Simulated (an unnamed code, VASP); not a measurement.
## BaTiO3 in VASP and in the unnamed code

```xyz
5
Lattice="3.8678 0.0000 0.0000 0.0000 3.8678 0.0000 0.0000 0.0000 3.8678" Properties=species:S:1:pos:R:3 pbc="T T T"
Ba    1.9339    1.9339    1.9339
Ti    0.0000    0.0000    0.0000
O     1.9339    0.0000    0.0000
O     0.0000    1.9339    0.0000
O     0.0000    0.0000    1.9339
```

Alike in both runs: task single point; functional PBE; k mesh 6 × 6 × 6; no spin polarisation.

|  | VASP | unnamed code |
| --- | --- | --- |
| version | VASP 6.6.1 | unnamed code |
| potentials or method | VASP PAW PBE potentials, release 64 (Ba_sv, Ti_sv, O_h), cutoff 1340 eV | plane waves, PAW |
| occupations | gaussian, width 0.01 eV | fixed |
| valence electrons in the cell | 40 | 40 |

The unnamed code gave:

```
pressure (GPa) : 24.3
```

Task: What did VASP give for the same quantities?

Result: Pressure (GPa): 26.8.

Spin-orbit coupling is off throughout.
